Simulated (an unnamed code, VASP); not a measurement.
One calculation of PtS2, two programs

```
CELL_PARAMETERS angstrom
0.00000 6.41300 0.00000
-5.55382 -3.20650 0.00000
0.00000 0.00000 20.66000
ATOMIC_POSITIONS crystal
S 0.66667 0.66667 0.37054
S 0.33167 0.00492 0.37054
S 0.99342 0.33166 0.37054
S 0.32892 0.33813 0.48209
S 0.00265 0.66943 0.48209
S 0.66019 0.99570 0.48208
Pt 0.33059 0.66775 0.42489
Pt 0.99725 0.00109 0.42685
Pt 0.66391 0.33441 0.42747
```

Alike in both runs: task single point; functional PBE; dispersion D3(BJ); k mesh 6 × 6 × 1; occupations gaussian, width 0.04 eV; no spin polarisation.

|  | VASP | unnamed code |
| --- | --- | --- |
| version | VASP 6.6.1 | unnamed code |
| potentials or method | VASP PAW PBE potentials, release 64 (S, Pt), cutoff 400 eV | scalar-relativistic, plane waves, PAW |
| valence electrons in the cell | 66 | 90 |

The unnamed code gave:

| Property | Result |
| --- | --- |
| gap on the k mesh at the Fermi level (eV) | 1.53 |
| least direct gap on the mesh (eV) | 1.59 |
| rms of the force components (eV/Å) | 0.060 |

Question: What did VASP give for the same quantities?

Answer: gap on the k mesh at the Fermi level (eV): 1.54; least direct gap on the mesh (eV): 1.59; rms of the force components (eV/Å): 0.060.

VASP's potentials hold 66 valence electrons a cell and the unnamed code's 90, so a difference there can come from the potentials and not from the codes. The unnamed code's warnings: near symmetry operation missed by atoms.

Spin-orbit coupling is off throughout.

Run times:

- unnamed code: 49 s of wall time on 2 threads of an AMD EPYC 7R13 (Zen 3), started by `dft run input.yaml --threads 2 --pin off --max-ram 32768MiB --backend cpu --events-out ev --progress --plain --runs-dir out`.

Each run was timed once on a host shared with other jobs, which can slow it. A run may also have computed things that aren't shown. The unnamed code was a development build. These times show the scale of the cost.
